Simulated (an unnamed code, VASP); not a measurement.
## One calculation of SnO, two programs

```
Sn O
1.0
     3.83606    0.00000    0.00000
    -0.00001    3.83606    0.00000
     0.00000    0.00000   36.35292
Sn O
10 10
Direct
  0.00005 0.00005 0.20518
  0.50005 0.50005 0.26943
  0.99976 0.99976 0.33701
  0.49976 0.49976 0.40075
  0.00026 0.00026 0.46813
  0.50025 0.50025 0.53188
  0.99975 0.99975 0.59924
  0.49977 0.49977 0.66299
  0.00006 0.00006 0.73057
  0.50004 0.50004 0.79483
  0.00002 0.50001 0.23734
  0.50001 0.00002 0.23734
  0.99978 0.49979 0.36888
  0.49979 0.99978 0.36888
  0.00024 0.50023 0.50001
  0.50023 0.00024 0.50001
  0.99978 0.49978 0.63112
  0.49978 0.99978 0.63112
  0.00002 0.50002 0.76267
  0.50002 0.00002 0.76267
```

Alike in both runs: functional PBE; dispersion D3(BJ); k mesh 9 × 9 × 1; occupations gaussian, width 0.1 eV; no spin polarisation.

The unnamed code relaxed the structure, and its values are those at the end. VASP's run is a single point on that final structure, the one shown.

|  | VASP | unnamed code |
| --- | --- | --- |
| version | VASP 6.6.1 | unnamed code |
| potentials or method | VASP PAW PBE potentials, release 64 (Sn_d, O) | scalar-relativistic, plane waves, PAW |
| plane-wave cutoff (eV) | 520 | 420 |
| valence electrons in the cell | 200 | 200 |

VASP gave:

| Item | Value |
| --- | --- |
| gap on the k mesh at the Fermi level (eV) | 0.35 |
| least direct gap on the mesh (eV) | 1.74 |
| rms of the force components (eV/Å) | 0.033 |

Task: What did the unnamed code give for the same quantities?

Result: gap on the k mesh at the Fermi level (eV): 0.34; least direct gap on the mesh (eV): 1.77; rms of the force components (eV/Å): 0.002.

The unnamed code's warnings: xc potential rough in thin density.

How long it took:

|  | unnamed code | VASP |
| --- | --- | --- |
| wall time | 12 min | not given |
| run on | 2 threads | 4 cores (one MPI rank each) |
| processor | Arm Neoverse V2 | Intel Xeon Platinum 8259CL (Skylake/Cascade Lake) |
| launch command | `dft run input.yaml --threads 2 --pin off --max-ram 5120MiB --backend cpu --events-out ev --progress --plain --runs-dir out` | `mpirun -np 4 vasp_std > vasp.out` |

Each run was timed once on a shared host, so it is rough. The unnamed code's time covers its whole relaxation, of 5 steps. The unnamed code was a development build.
